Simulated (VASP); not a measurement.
Write the native input for VASP 6.6.1 that does the following.

```yaml
Task: single point
Functional: PBE
Potentials_or_basis: VASP PAW PBE potentials, release 64 (Pt)
Cutoff: 500 eV
k_mesh: 20 × 20 × 20
Occupations: gaussian, width 0.1 eV
Spin: no spin polarisation
Dipole_correction: no
Further_INCAR_settings: ALGO = Normal; EDIFF = 1e-06; NBANDS = 11
```

The structure of Pt lies in POSCAR:

```
Pt
1.0
    0.0000000000      1.7555236084      1.7555236084
    1.7555236084      0.0000000000      1.7555236084
    1.7555236084      1.7555236084      0.0000000000
Pt
1
Direct
    0.0000000000      0.0000000000      0.0000000000
```

One way to write it, as run:

INCAR

```
PREC = Accurate
ENCUT = 500
EDIFF = 1E-6
ISMEAR = 0
SIGMA = 0.1
LREAL = F
LASPH = T
NELM = 120
ALGO = Normal
ISIF = 2
LWAVE = F
LCHARG = F
GGA = PE
NBANDS = 11
GGA_COMPAT = F
```

KPOINTS

```
regular mesh
0
Gamma
  20 20 20
```

Potentials or basis: VASP PAW PBE potentials, release 64 (Pt).

Command:

```console
$ cat potpaw_PBE.64/Pt/POTCAR > POTCAR
$ mpirun -np 1 vasp_std > vasp.out
```

Results of the run:

* Pressure: 242.4 GPa
* Band gap on the k mesh: zero (bands 5 and 6 overlap by 4.01 eV)

Caveat: the cell stands under pressure; spin-orbit coupling is left out, which moves the levels of the heavy elements.

Run time: 29 s on 1 thread of Intel(R) Xeon(R) Processor (Emerald Rapids) (shared host), peak memory 0.14 GiB.
